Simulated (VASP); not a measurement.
# Ta2Si (P6/mmm) in VASP: relaxation of cell and atoms with PBE

Aim: the relaxation of cell and atoms of Ta2Si with PBE.

Everything below comes from runs of VASP 6.6.1. Logs are shortened: lines on timing, memory, paths and dates and some standing lists are left out, and cuts for length are marked.

## Step 1: The cell of the first run

Symmetry: P6/mmm, No. 191, hexagonal system. The conventional cell has a = 3.717 Å, b = 3.717 Å, c = 3.997 Å, α = 90.00°, β = 90.00°, γ = 120.00°. Ta (site symmetry -6m2) has 3 Ta at 2.15 Å within 2.8 Å. Si (site symmetry 6/mmm) has 12 Ta at 2.93 Å and 8 Si at 3.72 to 4.00 Å within 4.0 Å.

The cell was generated, and may not be a known phase.

## Step 2: Relaxation of cell and atoms, PBE

INCAR reads:

```
SYSTEM = Ta2Si
ALGO = Normal
EDIFF = 1E-7
EDIFFG = -0.04
ENCUT = 500
GGA = PE
GGA_COMPAT = .FALSE.
IBRION = 2
ISIF = 3
ISMEAR = 0
LASPH = .TRUE.
LCHARG = .FALSE.
LREAL = .FALSE.
LWAVE = .FALSE.
NELM = 120
NELMIN = 4
NSW = 90
PREC = Accurate
SIGMA = 0.1
```

KPOINTS reads:

```
k-points
0
G
  6 6 4
  0 0 0
```

POSCAR reads:

```
Ta2Si
1.0
    3.7167454100      0.0000000000      0.0000000000
   -1.8583727100      3.2187959500      0.0000000000
    0.0000000000      0.0000000000      3.9967080100
Ta Si
2 1
Direct
    0.3333333300      0.6666666700      0.5000000000
    0.6666666700      0.3333333300      0.5000000000
    0.0000000000      0.0000000000      0.0000000000
```

Potentials or basis: VASP PAW PBE potentials, release 64 (Ta_pv, Si).

Started as:

```sh
$ cat potpaw_PBE.64/Ta_pv/POTCAR potpaw_PBE.64/Si/POTCAR > POTCAR
$ mpirun -np 1 vasp_std > vasp.out
```

OUTCAR:

```text
SYSTEM = Ta2Si
   EDIFF = 1E-7
   EDIFFG = -0.04
   ENCUT = 500
   GGA = PE
   IBRION = 2
   ISIF = 3
   ISMEAR = 0
   LASPH = .TRUE.
   LREAL = .FALSE.
   NELM = 120
   NELMIN = 4
   NSW = 90
   PREC = Accurate

 ion  position               nearest neighbor table
   1  0.333  0.667  0.500-   2 2.15   2 2.15   2 2.15   3 2.93   3 2.93   3 2.93   3 2.93   3 2.93
                             3 2.93
   2  0.667  0.333  0.500-   1 2.15   1 2.15   1 2.15   3 2.93   3 2.93   3 2.93   3 2.93   3 2.93
                             3 2.93
   3  0.000  0.000  0.000-   1 2.93   2 2.93   1 2.93   2 2.93   2 2.93   2 2.93   1 2.93   1 2.93
                             2 2.93   2 2.93   1 2.93   1 2.93

  LATTYP: Found a hexagonal cell.
 ALAT       =     3.7167454100
 C/A-ratio  =     1.0753246642

  Lattice vectors:

 A1 = (   3.7167454100,   0.0000000000,   0.0000000000)
 A2 = (  -1.8583727100,   3.2187959500,   0.0000000000)
 A3 = (   0.0000000000,   0.0000000000,   3.9967080100)

Analysis of symmetry for initial positions (statically):
=====================================================================
 Subroutine PRICEL returns:
 Original cell was already a primitive cell.

 Routine SETGRP: Setting up the symmetry group for a
 hexagonal supercell.

 Subroutine GETGRP returns: Found 24 space group operations
 (whereof 24 operations were pure point group operations)
 out of a pool of 24 trial point group operations.

The static configuration has the point symmetry D_6h.

Analysis of symmetry for dynamics (positions and initial velocities):
=====================================================================
 Subroutine PRICEL returns:
 Original cell was already a primitive cell.

 Routine SETGRP: Setting up the symmetry group for a
 hexagonal supercell.

 Subroutine GETGRP returns: Found 24 space group operations
 (whereof 24 operations were pure point group operations)
 out of a pool of 24 trial point group operations.

The dynamic configuration has the point symmetry D_6h.

 Subroutine INISYM returns: Found 24 space group operations
 (whereof 24 operations are pure point group operations),
 and found     1 'primitive' translations

----------------------------------------------------------------------------------------

                                     Primitive cell

  volume of cell :      47.8144

  direct lattice vectors                    reciprocal lattice vectors
     3.716745410  0.000000000  0.000000000     0.269052596  0.155337589  0.000000000
    -1.858372710  3.218795950  0.000000000     0.000000000  0.310675177  0.000000000
     0.000000000  0.000000000  3.996708010     0.000000000  0.000000000  0.250205919

  length of vectors
     3.716745410  3.716745417  3.996708010     0.310675177  0.310675177  0.250205919

  position of ions in fractional coordinates (direct lattice)
     0.333333330  0.666666670  0.500000000
     0.666666670  0.333333330  0.500000000
     0.000000000  0.000000000  0.000000000

  ion indices of the primitive-cell ions
   primitive index   ion index
                 1           1
                 2           2
                 3           3

----------------------------------------------------------------------------------------

 KPOINTS: k-points

Automatic generation of k-mesh.
 Grid dimensions read from file:
 generate k-points for:    6    6    4

 Generating k-lattice:

  Cartesian coordinates                     Fractional coordinates (reciprocal lattice)
     0.044842099  0.025889598  0.000000000     0.166666667 -0.000000000  0.000000000
     0.000000000  0.051779196  0.000000000     0.000000000  0.166666667  0.000000000
     0.000000000  0.000000000  0.062551480     0.000000000  0.000000000  0.250000000

  Length of vectors
     0.051779196  0.051779196  0.062551480

  Shift w.r.t. Gamma in fractional coordinates (k-lattice)
     0.000000000  0.000000000  0.000000000

 Subroutine IBZKPT returns following result:
 ===========================================

 Found     21 irreducible k-points:

 Following reciprocal coordinates:
            Coordinates               Weight
  0.000000  0.000000  0.000000      1.000000
  0.166667  0.000000  0.000000      6.000000
  0.333333  0.000000  0.000000      6.000000
  0.500000  0.000000  0.000000      3.000000
  0.166667  0.166667  0.000000      6.000000
  0.333333  0.166667  0.000000     12.000000
[... 13 lines left out ...]
  0.333333  0.166667  0.500000     12.000000
  0.333333  0.333333  0.500000      2.000000
   k-points           NKPTS =     21   k-points in BZ     NKDIM =     21   number of bands    NBANDS=     17
   number of dos      NEDOS =    301   number of ions     NIONS =      3
   total plane-waves  NPLWV =  23520
   dimension x,y,z NGX =    28 NGY =   28 NGZ =   30
   dimension x,y,z NGXF=    56 NGYF=   56 NGZF=   60
   ions per type =               2   1
   NGX,Y,Z   is equivalent  to a cutoff of  12.52, 12.52, 12.48 a.u.
   NGXF,Y,Z  is equivalent  to a cutoff of  25.05, 25.05, 24.96 a.u.
 SYSTEM =  Ta2Si
   PREC   = accura    normal or accurate (medium, high low for compatibility)
   ISTART =      0    job   : 0-new  1-cont  2-samecut
   ICHARG =      2    charge: 1-file 2-atom 10-const
   ISPIN  =      1    spin polarized calculation?
   LNONCOLLINEAR =      F non collinear calculations
   LSORBIT =      F    spin-orbit coupling
   LASPH  =      T    aspherical Exc in radial PAW
   ENCUT  =  500.0 eV  36.75 Ry    6.06 a.u.   6.78  6.78  7.29*2*pi/ulx,y,z
   NELM   =    120;   NELMIN=  4; NELMDL= -5     # of ELM steps
   EDIFF  = 0.1E-06   stopping-criterion for ELM
   LREAL  =      F    real-space projection
   EDIFFG = -.4E-01   stopping-criterion for IOM
   NSW    =     90    number of steps for IOM
   IBRION =      2    ionic relax: 0-MD 1-quasi-New 2-CG
   NFREE  =      1    steps in history (QN), initial steepest desc. (CG)
   ISIF   =      3    stress and relaxation
   ISYM   =      2    0-nonsym 1-usesym 2-fastsym
   POTIM  = 0.5000    time-step for ionic-motion
   TEBEG  =    0.0;   TEEND  =   0.0 temperature during run
   PSTRESS=    0.0 pullay stress
   NELECT =      26.0000    total number of electrons
   NUPDOWN=      -1.0000    fix difference up-down
   EMIN   =  10.00;   EMAX   =-10.00  energy-range for DOS
   EFERMI =   0.00;   METHOD = LEGACY
   ISMEAR =     0;   SIGMA  =   0.10  broadening in eV -4-tet -1-fermi 0-gaus
   EFERMI_NEDOS =   21; number of points for ismear=-14 and -15
   IALGO  =     38    algorithm
   IMIX   =      4    mixing-type and parameters
     AMIX     =   0.40;   BMIX     =  1.00
     AMIX_MAG =   1.60;   BMIX_MAG =  1.00
  volume/ion in A,a.u.               =      15.94       107.56
  Fermi-wavevector in a.u.,A,eV,Ry     =   1.336225  2.525100 24.293179  1.785498
  Thomas-Fermi vector in A             =   2.464869
   LORBIT       =      0    0 simple, 1 ext, 2 COOP (PROOUT), +10 PAW based schemes
   GGA     = PE    functional components
   LHFCALC =     F    Hartree Fock is set to
   AEXX    =    0.0000 exact exchange contribution
   IVDW    =     0    specifies the selected vdW correction
   LEPSILON=     F    determine dielectric tensor
   LRPA    =     F    only Hartree local field effects (RPA)
 conjugate gradient relaxation of ions
 non-spin polarized calculation
 Gauss-broadening in eV      SIGMA  =   0.10
  energy-cutoff  :      500.00
  volume of cell :       47.81
 maximum number of plane-waves:      1230
 NGX is ok and might be reduce to    28
   NGX = 13   NGY = 13   NGZ = 15

--------------------------------------- Ionic step        1  -------------------------------------------

 number of electron      25.9999997 magnetization

 Free energy of the ion-electron system (eV)
  ---------------------------------------------------
  ext. energy  EPLUGINS =         0.00000000
  ---------------------------------------------------
  free energy    TOTEN  =       -20.27181462 eV

  energy without entropy =      -20.25110839  energy(sigma->0) =      -20.26146150

------------------------ aborting loop because EDIFF is reached ----------------------------------------

  FORCE on cell =-STRESS in cart. coord.  units (eV):
  Direction    XX          YY          ZZ          XY          YZ          ZX
  --------------------------------------------------------------------------------------
  -------------------------------------------------------------------------------------
  Total       32.6648865     32.6648866     -3.6781980     -0.0000001     -0.0000000      0.0000000
  in kB     1094.5435731   1094.5435768   -123.2500213     -0.0000017     -0.0000000      0.0000000
  external PRESSURE =     688.6123762 kB  Pullay stress =       0.0000000 kB
[... 24 lines left out ...]
--------------------------------------- Ionic step        2  -------------------------------------------

 number of electron      25.9999989 magnetization

 E-fermi :   1.6243     XC(G=0):  -8.9957

 val. band max:        1.6164036472   @ k =   0.1667   0.0000   0.5000
 cond. band min:       1.6325666701   @ k =   0.3333   0.3333   0.2500
 fundamental gap:      0.0161630229
 Fermi energy:         1.6243497967

 k-point     1 :       0.0000    0.0000    0.0000
  band No.  band energies     occupation
      1     -33.8555      2.00000
      2     -33.8311      2.00000
      3     -33.6671      2.00000
      4     -33.6671      2.00000
      5     -33.5377      2.00000
      6     -33.5377      2.00000
[... 476 lines left out ...]
  FREE ENERGIE OF THE ION-ELECTRON SYSTEM (eV)
  ---------------------------------------------------
  free  energy   TOTEN  =       -25.1100790136 eV

  energy  without entropy=      -25.0917073987  energy(sigma->0) =      -25.10089321

 E-fermi :  13.1035     XC(G=0): -14.3724

 val. band max:       13.0735245705   @ k =   0.1667   0.0000   0.5000
 cond. band min:      13.1245851969   @ k =   0.1667   0.1667   0.0000
 fundamental gap:      0.0510606264
 Fermi energy:        13.1035063120

 k-point     1 :       0.0000    0.0000    0.0000
  band No.  band energies     occupation
      1     -25.2398      2.00000
      2     -25.2398      2.00000
      3     -24.1044      2.00000
      4     -24.1044      2.00000
      5     -11.8507      2.00000
      6     -11.7567      2.00000
[... 397 lines left out ...]
      4     -19.7246      2.00000
      5     -19.7246      2.00000
      6     -19.1683      2.00000
[... 9 lines left out ...]
     16      15.9106      0.00000
     17      15.9106      0.00000

[... ionic steps 4 to 12 ...]

--------------------------------------- Ionic step       13  -------------------------------------------

 number of electron      26.0000004 magnetization

------------------------ aborting loop because EDIFF is reached ----------------------------------------
[... 69 lines left out ...]
--------------------------------------- Ionic step       15  -------------------------------------------

 number of electron      26.0000002 magnetization

 Free energy of the ion-electron system (eV)
  ---------------------------------------------------
  ext. energy  EPLUGINS =         0.00000000
  ---------------------------------------------------
  free energy    TOTEN  =       -27.67772780 eV

  energy without entropy =      -27.66536425  energy(sigma->0) =      -27.67154603

 E-fermi :   7.4911     XC(G=0): -12.0977

 val. band max:        7.4827904524   @ k =   0.3333   0.3333   0.5000
 cond. band min:       7.5102782168   @ k =   0.3333   0.3333   0.2500
 fundamental gap:      0.0274877643
 Fermi energy:         7.4911291823

 k-point     1 :       0.0000    0.0000    0.0000
  band No.  band energies     occupation
      1     -27.4904      2.00000
      2     -27.4904      2.00000
      3     -26.7284      2.00000
      4     -26.5111      2.00000
      5     -26.5102      2.00000
      6     -26.5102      2.00000
[... 439 lines left out ...]
  FREE ENERGIE OF THE ION-ELECTRON SYSTEM (eV)
  ---------------------------------------------------
  free  energy   TOTEN  =       -27.6777278014 eV

  energy  without entropy=      -27.6653642488  energy(sigma->0) =      -27.67154603

 reached required accuracy - stopping structural energy minimisation
```

Run time: 4.6 min. Hardware: 1 thread of Intel Xeon 8481C, shared host; peak memory 0.18 GiB.

Results:

```
Free energy                           : -27.6777 eV
Relaxed volume                        : 17.08 Å³/atom
Relaxed cell                          : a = 4.614 Å, b = 4.614 Å, c = 2.780 Å, α = 90.00°, β = 90.00°, γ = 120.00°
Space group after relaxing (to 0.1 Å) : P6/mmm (No. 191)
Pressure after relaxing               : 0.2 GPa
Band gap on the k mesh                : zero (bands 13 and 14 overlap by 1.97 eV)
```

Stress tensor (GPa, compression positive):
```
 0.36  0.00  0.00
 0.00  0.36  0.00
 0.00  0.00 -0.20
```

Final structure:
```cif
data_structure
_symmetry_space_group_name_H-M 'P 1'
_symmetry_Int_Tables_number 1
_cell_length_a 4.6142
_cell_length_b 4.6142
_cell_length_c 2.7796
_cell_angle_alpha 90.000
_cell_angle_beta 90.000
_cell_angle_gamma 120.000
_cell_volume 51.25
loop_
_atom_site_label
_atom_site_type_symbol
_atom_site_fract_x
_atom_site_fract_y
_atom_site_fract_z
_atom_site_occupancy
Ta1 Ta 0.33333 0.66667 0.50000 1
Ta2 Ta 0.66667 0.33333 0.50000 1
Si1 Si 0.00000 0.00000 0.00000 1
```

Caveat: the k points lie up to 0.57 Å⁻¹ apart in the final cell, too coarse for converged energies and pressures of a metal; a cell axis changed by over 15 % at a fixed basis, so the end point is rough; spin-orbit coupling is left out, which moves the levels of the heavy elements.

The gap in the log of VASP goes by the Fermi energy; the results here count the filled bands.